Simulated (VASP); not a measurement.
Here is a VASP 6.6.1 calculation.

The input INCAR:

```
PREC = Accurate
ENCUT = 500
EDIFF = 1E-6
ISMEAR = 0
SIGMA = 0.02
LREAL = False
LASPH = True
NELM = 120
ALGO = Normal
ISIF = 2
LWAVE = False
LCHARG = True
GGA = PE
LELF = True
LVHAR = True
NBANDS = 15
GGA_COMPAT = False
```

The input KPOINTS:

```
regular mesh
0
Gamma
  6 6 6
```

The input POSCAR:

```
SrTe
1.0
    0.0000000000      3.4928813600      3.4928813600
    3.4928813600      0.0000000000      3.4928813600
    3.4928813600      3.4928813600      0.0000000000
Sr Te
1 1
Direct
    0.0000000000      0.0000000000      0.0000000000
    0.7500000000      0.7500000000      0.7500000000
```

Potentials or basis: VASP PAW PBE potentials, release 64 (Sr_sv, Te).

Command:

```bash
$ cat potpaw_PBE.64/Sr_sv/POTCAR potpaw_PBE.64/Te/POTCAR > POTCAR
$ mpirun -np 1 vasp_std > vasp.out
```

(1) Predict the band gap on the k mesh.

(2) What does it give for the pressure?

## Answers

(1) 3.00 eV.

(2) 6.5 GPa.

Caveat: the cell differs from its parent crystal (Be replaced by Sr, lengths x 1.254, strained); the cell stands under pressure; spin-orbit coupling is left out, which moves the levels of the heavy elements.

The PBE single point behind this (2 atoms in its input) took 42 s on one MPI rank of Intel Xeon 8259CL. The host was shared with other jobs, which can slow a run.
